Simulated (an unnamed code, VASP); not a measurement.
WSe2 in VASP and in the unnamed code

File POSCAR:

```
WSe2
1.0
    3.3143636123      0.0000000000      0.0000000000
   -1.6571818062      2.8703230856      0.0000000000
    0.0000000000      0.0000000000     16.6586762063
W Se
1 2
Direct
    0.0000000000      0.0000000000      0.0000000000
    0.2288154825      0.4576309651      0.0997031682
    0.3333333333      0.6666666667      0.9002968318
```

File INCAR.step1:

```
ALGO = Normal
EDIFF = 1E-4
ENCUT = 520
GGA = PE
ISMEAR = 0
LASPH = True
LCHARG = False
LREAL = False
LWAVE = True
NBANDS = 20
NELM = 100
PREC = Accurate
SIGMA = 0.05
```

The input INCAR.step2:

```
ALGO = Normal
EDIFF = 1E-6
ENCUT = 520
ISIF = 2
ISMEAR = 0
ISTART = 1
LASPH = True
LCHARG = False
LMIXTAU = True
LREAL = False
LWAVE = False
METAGGA = R2SCAN
NBANDS = 20
NELM = 100
PREC = Accurate
SIGMA = 0.05
```

File KPOINTS:

```
k-points
0
Gamma
  12 12 2
```

Input for the unnamed code:

```yaml
crystal:
  lattice:
    - [3.3143636123, 0.0, 0.0]
    - [-1.6571818062, 2.8703230856, 0.0]
    - [0.0, 0.0, 16.6586762063]
  atoms:
    - { symbol: W, position: [0.0, 0.0, 0.0] }
    - { symbol: Se, position: [0.2288154825, 0.4576309651, 0.0997031682] }
    - { symbol: Se, position: [0.3333333333, 0.6666666667, 0.9002968318] }
basis:
  ecutwfc: 500
kpoints:
  mp_grid: { grid: [12, 12, 2] }
hamiltonian:
  xc: r2scan
scf:
  occupations: { method: gaussian, width: 0.05 }
output:
  forces: true
  stress: true
  eigenvalues: true
```

Alike in both runs: task single point; functional r2SCAN; k mesh 12 × 12 × 2; occupations gaussian, width 0.05 eV; no spin polarisation.

```csv
,VASP,unnamed code
version,VASP 6.6.1,unnamed code
potentials or method,"VASP PAW PBE potentials, release 64 (W_sv, Se)","scalar-relativistic, plane waves, PAW"
plane-wave cutoff (eV),520,500
valence electrons in the cell,26,46
```

The unnamed code gave:

```
gap on the k mesh at the Fermi level (eV) : 0.90
least direct gap on the mesh (eV)         : 1.42
rms of the force components (eV/Å)        : 4.129
```

Task: Which values does VASP return?

Result: gap on the k mesh at the Fermi level (eV): 0.89; least direct gap on the mesh (eV): 1.42; rms of the force components (eV/Å): 4.148.

VASP's potentials were made for PBE, not for r2SCAN. Atom by atom the forces differ by 0.030 eV/Å (rms over components). VASP's potentials hold 26 valence electrons a cell and the unnamed code's 46, so a difference there can come from the potentials and not from the codes.

Neither program's run includes spin-orbit coupling.

Run times:

|  | VASP | unnamed code |
| --- | --- | --- |
| wall time | not given | 34 s |
| run on | 1 core | 2 threads |
| processor | Intel Xeon Platinum 8375C (Ice Lake) | Arm Neoverse V2 |
| launch command | `mpirun -np 1 vasp_std > vasp.out` | `dft run input.yaml --threads 2 --pin off --max-ram 5120MiB --backend cpu --events-out ev --progress --plain --runs-dir out` |

Each time is that of a single run on a shared host, so it is rough. A run may also have computed things that aren't shown. The unnamed code was a development build.
